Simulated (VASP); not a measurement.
# MnS (P6_3mc) in VASP: further runs

The runs below take MnS through single point, with PBEsol.

Program: VASP 6.6.1. These are calculated values, not measurements. Logs are shortened: lines on timing, memory, paths and dates and some standing lists are left out, and cuts for length are marked.

## (1) The cell of the first run

Symmetry: P6_3mc, No. 186, hexagonal system. Conventional cell: a = 3.954 Å, b = 3.954 Å, c = 6.343 Å, α = 90.00°, β = 90.00°, γ = 120.00°. Mn (site symmetry 3m) has 4 S at 2.36 to 2.42 Å within 3.1 Å. S (site symmetry 3m) has 4 Mn at 2.36 to 2.42 Å within 3.1 Å.

## (2) Single point, PBEsol, collinear spin, ferromagnetic start

File INCAR:

```
ALGO = Normal
EDIFF = 1E-7
ENCUT = 520
GGA = PS
ISIF = 2
ISMEAR = -1
ISPIN = 2
LASPH = True
LCHARG = False
LMAXMIX = 4
LORBIT = 11
LREAL = False
LWAVE = False
MAGMOM = 8 8 0 0
NBANDS = 31
NELM = 150
NUPDOWN = 16.0
PREC = Accurate
SIGMA = 0.05
```

File KPOINTS:

```
k-points
0
Gamma
  7 7 4
```

File POSCAR:

```
MnS
1.0
    3.9535769233      0.0000000000      0.0000000000
   -1.9767884617      3.4238980514      0.0000000000
    0.0000000000      0.0000000000      6.3425288600
Mn S
2 2
Direct
    0.6666666667      0.3333333333      0.4988446700
    0.3333333333      0.6666666667      0.9988446700
    0.3333333333      0.6666666667      0.6261543000
    0.6666666667      0.3333333333      0.1261543000
```

Potentials or basis: VASP PAW PBE potentials, release 64 (Mn_pv, S).

Started as:

```
$ cat potpaw_PBE.64/Mn_pv/POTCAR potpaw_PBE.64/S/POTCAR > POTCAR
$ mpirun -np 1 vasp_std > vasp.out
```

OUTCAR:

```text
EDIFF = 1E-7
   ENCUT = 520
   GGA = PS
   ISIF = 2
   ISMEAR = -1
   ISPIN = 2
   LASPH = True
   LORBIT = 11
   LREAL = False
   NELM = 150
   NUPDOWN = 16.0
   PREC = Accurate

 ion  position               nearest neighbor table
   1  0.667  0.333  0.499-   4 2.36   3 2.42   3 2.42   3 2.42
   2  0.333  0.667  0.999-   3 2.36   4 2.42   4 2.42   4 2.42
   3  0.333  0.667  0.626-   2 2.36   1 2.42   1 2.42   1 2.42
   4  0.667  0.333  0.126-   1 2.36   2 2.42   2 2.42   2 2.42

  LATTYP: Found a hexagonal cell.
 ALAT       =     3.9535769233
 C/A-ratio  =     1.6042507792

  Lattice vectors:

 A1 = (   3.9535769233,   0.0000000000,   0.0000000000)
 A2 = (  -1.9767884617,   3.4238980514,   0.0000000000)
 A3 = (   0.0000000000,   0.0000000000,   6.3425288600)

Analysis of symmetry for initial positions (statically):
=====================================================================
 Subroutine PRICEL returns:
 Original cell was already a primitive cell.

 Routine SETGRP: Setting up the symmetry group for a
 hexagonal supercell.

 Subroutine GETGRP returns: Found 12 space group operations
 (whereof  6 operations were pure point group operations)
 out of a pool of 24 trial point group operations.

The static configuration has the point symmetry C_3v.
 The point group associated with its full space group is C_6v.

Analysis of symmetry for dynamics (positions and initial velocities):
=====================================================================
 Subroutine PRICEL returns:
 Original cell was already a primitive cell.

 Routine SETGRP: Setting up the symmetry group for a
 hexagonal supercell.

 Subroutine GETGRP returns: Found 12 space group operations
 (whereof  6 operations were pure point group operations)
 out of a pool of 24 trial point group operations.

The dynamic configuration has the point symmetry C_3v.
 The point group associated with its full space group is C_6v.

Analysis of structural, dynamic, and magnetic symmetry:
=====================================================================
 Subroutine PRICEL returns:
 Original cell was already a primitive cell.

 Routine SETGRP: Setting up the symmetry group for a
 hexagonal supercell.

 Subroutine GETGRP returns: Found 12 space group operations
 (whereof  6 operations were pure point group operations)
 out of a pool of 24 trial point group operations.

The overall configuration has the point symmetry C_3v.
 The point group associated with its full space group is C_6v.

 Subroutine INISYM returns: Found 12 space group operations
 (whereof  6 operations are pure point group operations),
 and found     1 'primitive' translations

----------------------------------------------------------------------------------------

                                     Primitive cell

  volume of cell :      85.8566

  direct lattice vectors                    reciprocal lattice vectors
     3.953576923  0.000000000  0.000000000     0.252935511  0.146032385  0.000000000
    -1.976788462  3.423898051  0.000000000     0.000000000  0.292064771  0.000000000
     0.000000000  0.000000000  6.342528860     0.000000000  0.000000000  0.157665818

  length of vectors
     3.953576923  3.953576923  6.342528860     0.292064771  0.292064771  0.157665818

  position of ions in fractional coordinates (direct lattice)
     0.666666667  0.333333333  0.498844670
     0.333333333  0.666666667  0.998844670
     0.333333333  0.666666667  0.626154300
     0.666666667  0.333333333  0.126154300

  ion indices of the primitive-cell ions
   primitive index   ion index
                 1           1
                 2           2
                 3           3
                 4           4

----------------------------------------------------------------------------------------

 KPOINTS: k-points

Automatic generation of k-mesh.
 Grid dimensions read from file:
 generate k-points for:    7    7    4

 Generating k-lattice:

  Cartesian coordinates                     Fractional coordinates (reciprocal lattice)
     0.036133644  0.020861769  0.000000000     0.142857143  0.000000000  0.000000000
     0.000000000  0.041723539  0.000000000     0.000000000  0.142857143  0.000000000
     0.000000000  0.000000000  0.039416454     0.000000000  0.000000000  0.250000000

  Length of vectors
     0.041723539  0.041723539  0.039416454

  Shift w.r.t. Gamma in fractional coordinates (k-lattice)
     0.000000000  0.000000000  0.000000000

 Subroutine IBZKPT returns following result:
 ===========================================

 Found     24 irreducible k-points:

 Following reciprocal coordinates:
            Coordinates               Weight
  0.000000  0.000000  0.000000      1.000000
  0.142857  0.000000  0.000000      6.000000
  0.285714  0.000000  0.000000      6.000000
  0.428571  0.000000  0.000000      6.000000
  0.142857  0.142857  0.000000      6.000000
  0.285714  0.142857  0.000000     12.000000
[... 16 lines left out ...]
  0.428571  0.142857  0.500000      6.000000
  0.285714  0.285714  0.500000      6.000000
   k-points           NKPTS =     24   k-points in BZ     NKDIM =     24   number of bands    NBANDS=     31
   number of dos      NEDOS =    301   number of ions     NIONS =      4
   total plane-waves  NPLWV =  43200
   dimension x,y,z NGX =    30 NGY =   30 NGZ =   48
   dimension x,y,z NGXF=    60 NGYF=   60 NGZF=   96
   ions per type =               2   2
   NGX,Y,Z   is equivalent  to a cutoff of  12.61, 12.61, 12.58 a.u.
   NGXF,Y,Z  is equivalent  to a cutoff of  25.23, 25.23, 25.16 a.u.
 SYSTEM =  unknown system
   PREC   = accura    normal or accurate (medium, high low for compatibility)
   ISTART =      0    job   : 0-new  1-cont  2-samecut
   ICHARG =      2    charge: 1-file 2-atom 10-const
   ISPIN  =      2    spin polarized calculation?
   LNONCOLLINEAR =      F non collinear calculations
   LSORBIT =      F    spin-orbit coupling
   LASPH  =      T    aspherical Exc in radial PAW
   ENCUT  =  520.0 eV  38.22 Ry    6.18 a.u.   7.35  7.35 11.79*2*pi/ulx,y,z
   NELM   =    150;   NELMIN=  2; NELMDL= -5     # of ELM steps
   EDIFF  = 0.1E-06   stopping-criterion for ELM
   LREAL  =      F    real-space projection
   EDIFFG = 0.1E-05   stopping-criterion for IOM
   NSW    =      0    number of steps for IOM
   IBRION =     -1    ionic relax: 0-MD 1-quasi-New 2-CG
   NFREE  =      0    steps in history (QN), initial steepest desc. (CG)
   ISIF   =      2    stress and relaxation
   ISYM   =      2    0-nonsym 1-usesym 2-fastsym
   POTIM  = 0.5000    time-step for ionic-motion
   TEBEG  =    0.0;   TEEND  =   0.0 temperature during run
   PSTRESS=    0.0 pullay stress
   NELECT =      38.0000    total number of electrons
   NUPDOWN=      16.0000    fix difference up-down
   EMIN   =  10.00;   EMAX   =-10.00  energy-range for DOS
   EFERMI =   0.00;   METHOD = LEGACY
   ISMEAR =    -1;   SIGMA  =   0.05  broadening in eV -4-tet -1-fermi 0-gaus
   EFERMI_NEDOS =   21; number of points for ismear=-14 and -15
   IALGO  =     38    algorithm
   IMIX   =      4    mixing-type and parameters
     AMIX     =   0.40;   BMIX     =  1.00
     AMIX_MAG =   1.60;   BMIX_MAG =  1.00
  volume/ion in A,a.u.               =      21.46       144.85
  Fermi-wavevector in a.u.,A,eV,Ry     =   1.247608  2.357638 21.177824  1.556526
  Thomas-Fermi vector in A             =   2.381733
   LORBIT       =     11    0 simple, 1 ext, 2 COOP (PROOUT), +10 PAW based schemes
   GGA     = PS    functional components
   LHFCALC =     F    Hartree Fock is set to
   AEXX    =    0.0000 exact exchange contribution
   IVDW    =     0    specifies the selected vdW correction
   LEPSILON=     F    determine dielectric tensor
   LRPA    =     F    only Hartree local field effects (RPA)
 spin polarized calculation
  energy-cutoff  :      520.00
  volume of cell :       85.86
 maximum number of plane-waves:      2340
 NGX is ok and might be reduce to    30
   NGX = 15   NGY = 15   NGZ = 23

 number of electron      37.9999986 magnetization      15.9999993

 Free energy of the ion-electron system (eV)
  ---------------------------------------------------
  ext. energy  EPLUGINS =         0.00000000
  ---------------------------------------------------
  free energy    TOTEN  =        -8.73028936 eV

  energy without entropy =       -8.68056484  energy(sigma->0) =       -8.70542710

 E-fermi :   0.9398     XC(G=0):  -9.7234

 val. band max:        8.9043360788   @ k =   0.1429   0.1429   0.0000
 cond. band min:       0.9402879085   @ k =   0.1429   0.0000   0.0000
 fundamental gap:     -7.9640481704
 Fermi energy:         8.9050273400

 spin component 1

 k-point     1 :       0.0000    0.0000    0.0000
  band No.  band energies     occupation
      1     -46.5169      1.00000
      2     -46.5161      1.00000
      3     -46.5161      1.00000
      4     -46.5154      1.00000
      5     -46.5154      1.00000
      6     -46.5126      1.00000
[... 23 lines left out ...]
     30      10.5766      0.00000
     31      10.5766      0.00000

 k-point     2 :       0.1429    0.0000    0.0000
  band No.  band energies     occupation
      1     -46.5169      1.00000
      2     -46.5164      1.00000
      3     -46.5163      1.00000
      4     -46.5159      1.00000
      5     -46.5155      1.00000
      6     -46.5128      1.00000
[... 23 lines left out ...]
     30      10.3503      0.00000
     31      10.6199      0.00000

 k-point     3 :       0.2857    0.0000    0.0000
  band No.  band energies     occupation
      1     -46.5178      1.00000
      2     -46.5171      1.00000
      3     -46.5166      1.00000
      4     -46.5160      1.00000
      5     -46.5157      1.00000
      6     -46.5131      1.00000
[... 703 lines left out ...]
     30      10.0336      0.00000
     31      11.8222      0.00000

 k-point    24 :       0.2857    0.2857    0.5000
  band No.  band energies     occupation
      1     -46.5184      1.00000
      2     -46.5184      1.00000
      3     -46.5172      1.00000
      4     -46.5172      1.00000
      5     -46.5141      1.00000
      6     -46.5141      1.00000
[... 23 lines left out ...]
     30       9.7060      0.00000
     31      11.6404      0.00000
 Fermi energy:         0.9398416187

 spin component 2

 k-point     1 :       0.0000    0.0000    0.0000
  band No.  band energies     occupation
      1     -41.5810      1.00000
      2     -41.5754      1.00000
      3     -41.5678      1.00000
      4     -41.5678      1.00000
      5     -41.5669      1.00000
      6     -41.5669      1.00000
[... 23 lines left out ...]
     30      12.9703      0.00000
     31      12.9703      0.00000

 k-point     2 :       0.1429    0.0000    0.0000
  band No.  band energies     occupation
      1     -41.5807      1.00000
      2     -41.5756      1.00000
      3     -41.5685      1.00000
      4     -41.5680      1.00000
      5     -41.5676      1.00000
      6     -41.5670      1.00000
[... 23 lines left out ...]
     30      12.7424      0.00000
     31      13.0707      0.00000

 k-point     3 :       0.2857    0.0000    0.0000
  band No.  band energies     occupation
      1     -41.5799      1.00000
      2     -41.5761      1.00000
      3     -41.5699      1.00000
      4     -41.5692      1.00000
      5     -41.5685      1.00000
      6     -41.5673      1.00000
[... 703 lines left out ...]
     30      12.5420      0.00000
     31      14.1717      0.00000

 k-point    24 :       0.2857    0.2857    0.5000
  band No.  band energies     occupation
      1     -41.5782      1.00000
      2     -41.5782      1.00000
      3     -41.5701      1.00000
      4     -41.5701      1.00000
      5     -41.5692      1.00000
      6     -41.5692      1.00000
[... 23 lines left out ...]
     30      12.2742      0.00000
     31      13.9229      0.00000

------------------------ aborting loop because EDIFF is reached ----------------------------------------

  FORCE on cell =-STRESS in cart. coord.  units (eV):
  Direction    XX          YY          ZZ          XY          YZ          ZX
  --------------------------------------------------------------------------------------
  -------------------------------------------------------------------------------------
  Total       16.3856830     16.3856830     16.8695307     -0.0000000      0.0000000     -0.0000000
  in kB      305.7747797    305.7747797    314.8039073     -0.0000000      0.0000000     -0.0000000
  external PRESSURE =     308.7844889 kB  Pullay stress =       0.0000000 kB

 VOLUME and BASIS-vectors are now :
 -----------------------------------------------------------------------------
  energy-cutoff  :      520.00
  volume of cell :       85.86
      direct lattice vectors                 reciprocal lattice vectors
     3.953576923  0.000000000  0.000000000     0.252935511  0.146032385  0.000000000
    -1.976788462  3.423898051  0.000000000     0.000000000  0.292064771  0.000000000
     0.000000000  0.000000000  6.342528860     0.000000000  0.000000000  0.157665818

 POSITION                                       TOTAL-FORCE (eV/Angst)
 -----------------------------------------------------------------------------------
      1.97679      1.14130      3.16394        -0.000000      0.000000      0.155666
     -0.00000      2.28260      6.33520         0.000000     -0.000000      0.155666
     -0.00000      2.28260      3.97140         0.000000     -0.000000     -0.155666
      1.97679      1.14130      0.80014        -0.000000      0.000000     -0.155666
 -----------------------------------------------------------------------------------
    total drift:                                0.000000      0.000001      0.001877

  FREE ENERGIE OF THE ION-ELECTRON SYSTEM (eV)
  ---------------------------------------------------
  free  energy   TOTEN  =        -8.7302893556 eV

  energy  without entropy=       -8.6805648385  energy(sigma->0) =       -8.70542710

 total charge

# of ion       s       p       d       tot
------------------------------------------
    1        0.393   6.247   4.758  11.398
    2        0.393   6.247   4.758  11.398
    3        1.416   2.099   0.000   3.515
    4        1.416   2.099   0.000   3.515
--------------------------------------------------
tot          3.618  16.693   9.515  29.827

 magnetization (x)

# of ion       s       p       d       tot
------------------------------------------
    1        0.199   0.186   4.540   4.925
    2        0.199   0.186   4.540   4.925
    3        0.102   0.939   0.000   1.041
    4        0.102   0.939   0.000   1.041
--------------------------------------------------
tot          0.602   2.250   9.080  11.932
```

It took 4.1 min on 1 thread of AMD EPYC 7R13, shared host; peak memory 0.25 GiB.

What came out:

| Quantity | Value |
| --- | --- |
| Free energy | -8.7303 eV |
| Pressure | 30.9 GPa |
| Largest force | 0.156 eV/Å |
| Net moment | 16.00 μB per cell |
| Site moments | Mn +4.92; S +1.04 μB |
| Valence electrons inside the program's atomic spheres | Mn 11.40; S 3.52 |

Forces in eV/Å, atoms in the order of the input:
```
Mn   0.000  0.000  0.156
Mn   0.000  0.000  0.156
S    0.000  0.000 -0.156
S    0.000  0.000 -0.156
```

Stress tensor (GPa, compression positive):
```
30.58  0.00  0.00
 0.00 30.58  0.00
 0.00  0.00 31.48
```

Caveat: the PAW data sets were made with another functional, which shifts forces and pressure a little; the total moment is fixed, so each spin has its own Fermi level; only a ferromagnetic start was run, and an antiferromagnetic order may lie lower in energy.

## (3) Single point, PBEsol

File INCAR:

```
PREC = Accurate
ENCUT = 520
EDIFF = 1E-6
ISMEAR = -1
SIGMA = 0.05
LREAL = F
LASPH = T
NELM = 60
ALGO = Normal
ISIF = 2
LWAVE = F
LCHARG = F
GGA = PS
NBANDS = 27
```

File KPOINTS:

```
regular mesh
0
Gamma
  8 8 4
```

POSCAR is that of step 2.

Potentials or basis: VASP PAW PBE potentials, release 64 (Mn_pv, S).

Started as:

```
$ cat potpaw_PBE.64/Mn_pv/POTCAR potpaw_PBE.64/S/POTCAR > POTCAR
$ mpirun -np 1 vasp_std > vasp.out
```

OUTCAR:

```text
PREC = Accurate
   ENCUT = 520
   EDIFF = 1E-6
   ISMEAR = -1
   LREAL = F
   LASPH = T
   NELM = 60
   ISIF = 2
   GGA = PS

 ion  position               nearest neighbor table
   1  0.667  0.333  0.499-   4 2.36   3 2.42   3 2.42   3 2.42
   2  0.333  0.667  0.999-   3 2.36   4 2.42   4 2.42   4 2.42
   3  0.333  0.667  0.626-   2 2.36   1 2.42   1 2.42   1 2.42
   4  0.667  0.333  0.126-   1 2.36   2 2.42   2 2.42   2 2.42

  LATTYP: Found a hexagonal cell.
 ALAT       =     3.9535769233
 C/A-ratio  =     1.6042507792

  Lattice vectors:

 A1 = (   3.9535769233,   0.0000000000,   0.0000000000)
 A2 = (  -1.9767884617,   3.4238980514,   0.0000000000)
 A3 = (   0.0000000000,   0.0000000000,   6.3425288600)

Analysis of symmetry for initial positions (statically):
=====================================================================
 Subroutine PRICEL returns:
 Original cell was already a primitive cell.

 Routine SETGRP: Setting up the symmetry group for a
[... 165 lines left out ...]

 Free energy of the ion-electron system (eV)
  ---------------------------------------------------
  ext. energy  EPLUGINS =         0.00000000
  ---------------------------------------------------
  free energy    TOTEN  =       -26.58308369 eV

  energy without entropy =      -26.51422617  energy(sigma->0) =      -26.54865493

 E-fermi :   3.9039     XC(G=0):  -9.7201

 val. band max:        3.8993057557   @ k =   0.3750   0.2500   0.5000
 cond. band min:       3.9396902585   @ k =   0.3750   0.0000   0.5000
 fundamental gap:      0.0403845029
 Fermi energy:         3.9038940103

 k-point     1 :       0.0000    0.0000    0.0000
  band No.  band energies     occupation
      1     -43.7336      2.00000
      2     -43.7286      2.00000
      3     -43.6553      2.00000
      4     -43.6553      2.00000
      5     -43.6545      2.00000
      6     -43.6545      2.00000
[... 709 lines left out ...]
     26       8.2175      0.00000
     27      10.2870      0.00000

 [... further k-points ...]
[... 5 lines left out ...]
  --------------------------------------------------------------------------------------
  -------------------------------------------------------------------------------------
  Total      -12.6788414    -12.6788414    -11.8105595      0.0000000      0.0000000      0.0000000
  in kB     -236.6010575   -236.6010575   -220.3979671      0.0000000      0.0000000      0.0000000
  external PRESSURE =    -231.2000274 kB  Pullay stress =       0.0000000 kB

 VOLUME and BASIS-vectors are now :
 -----------------------------------------------------------------------------
  energy-cutoff  :      520.00
  volume of cell :       85.86
      direct lattice vectors                 reciprocal lattice vectors
     3.953576923  0.000000000  0.000000000     0.252935511  0.146032385  0.000000000
    -1.976788462  3.423898051  0.000000000     0.000000000  0.292064771  0.000000000
     0.000000000  0.000000000  6.342528860     0.000000000  0.000000000  0.157665818

 POSITION                                       TOTAL-FORCE (eV/Angst)
 -----------------------------------------------------------------------------------
      1.97679      1.14130      3.16394         0.000000     -0.000000      0.084125
     -0.00000      2.28260      6.33520        -0.000000      0.000000      0.084125
     -0.00000      2.28260      3.97140         0.000000      0.000000     -0.084125
      1.97679      1.14130      0.80014        -0.000000     -0.000000     -0.084125
 -----------------------------------------------------------------------------------
    total drift:                                0.000000      0.000001      0.001840

  FREE ENERGIE OF THE ION-ELECTRON SYSTEM (eV)
  ---------------------------------------------------
  free  energy   TOTEN  =       -26.5830836920 eV

  energy  without entropy=      -26.5142261730  energy(sigma->0) =      -26.54865493
```

It took 84 s on 1 thread of Intel Xeon 8259CL, shared host; peak memory 0.22 GiB.

What came out:

* Free energy: -26.5831 eV
* Pressure: -23.1 GPa
* Largest force: 0.084 eV/Å
* Band gap on the k mesh: zero (band 19 reaches 4.58 eV, above the bottom of band 20 at 3.68 eV)

Forces in eV/Å, atoms in the order of the input:
```
Mn   0.000  0.000  0.084
Mn   0.000  0.000  0.084
S    0.000  0.000 -0.084
S    0.000  0.000 -0.084
```

Stress tensor (GPa, compression positive):
```
-23.66   0.00   0.00
  0.00 -23.66   0.00
  0.00   0.00 -22.04
```

Caveat: the PAW data sets were made with another functional, which shifts forces and pressure a little; the run has no spin polarisation; semilocal functionals often make such compounds metallic where correlation or magnetic order opens a gap, which also shifts bond lengths. Spin polarisation is off, so any magnetic state and its effect on volume and gap are missing.

[end of part 1 of 2]
